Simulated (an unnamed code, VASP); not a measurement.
**One calculation of Ir, two programs**

The input INCAR:

```
SYSTEM = Ir
ALGO = Normal ; EDIFF = 1E-7
ENCUT = 520 ; GGA = CA
ISIF = 2 ; ISMEAR = 1
LASPH = .TRUE. ; LCHARG = .FALSE.
LREAL = .FALSE. ; LWAVE = .FALSE.
NBANDS = 10 ; NELM = 60
PREC = Accurate ; SIGMA = 0.03
```

KPOINTS

```
k-points
0
G
  14 14 14
  0 0 0
```

File POSCAR:

```
Ir
1.0
    0.0000000000      1.9060927672      1.9060927672
    1.9060927672      0.0000000000      1.9060927672
    1.9060927672      1.9060927672      0.0000000000
Ir
1
Direct
    0.0000000000      0.0000000000      0.0000000000
```

Input for the unnamed code:

```yaml
crystal:
  lattice:
    - [0.0, 1.9060927672, 1.9060927672]
    - [1.9060927672, 0.0, 1.9060927672]
    - [1.9060927672, 1.9060927672, 0.0]
  atoms:
    - { symbol: Ir, position: [0.0, 0.0, 0.0] }
hamiltonian:
  xc: lda
  pseudopotentials:
    kind: paw
    paw:
      Ir: "pseudopotentials/Ir.paw"
basis:
  ecutwfc: 420
  fft_grid_basis: typed
kpoints:
  mp_grid: { grid: [14, 14, 14], shift: [0, 0, 0] }
magnetization:
  spin_polarized: false
scf:
  occupations: { method: methfessel_paxton, width: 0.03 }
  lower_state_search: "off"
output:
  stress: true
  write_density: true
  write_potential: true
  elf: true
  volumetric_format: npy
```

Alike in both runs: task single point; functional LDA; k mesh 14 × 14 × 14; occupations methfessel-paxton of order 1, width 0.03 eV; no spin polarisation.

```csv
,VASP,unnamed code
version,VASP 6.6.1,unnamed code
potentials or method,"VASP PAW LDA potentials, release 64 (Ir), cutoff 520 eV","plane waves (420 eV) with PAW, scalar-relativistic"
valence electrons in the cell,9,17
```

The unnamed code gave:

```
pressure (GPa) : -0.2
```

Which values does VASP return?

Pressure (GPa): 2.4.

LDA's correlation is that of Perdew and Zunger in VASP and of Perdew and Wang (1992) in the unnamed code. VASP's potentials hold 9 valence electrons a cell and the unnamed code's 17, so a difference there can come from the potentials and not from the codes.

Spin-orbit coupling is off throughout.

Time and hardware:

- unnamed code: 0.8 s of wall time on 2 threads of an Arm Neoverse V2, started by `dft run input.yaml --threads 2 --pin off --max-ram 5120MiB --backend cpu --events-out ev --progress --plain --runs-dir out`.

Each time is that of a single run on a shared host, so it is rough. A time includes anything else that the run computed. The unnamed code was a development build.
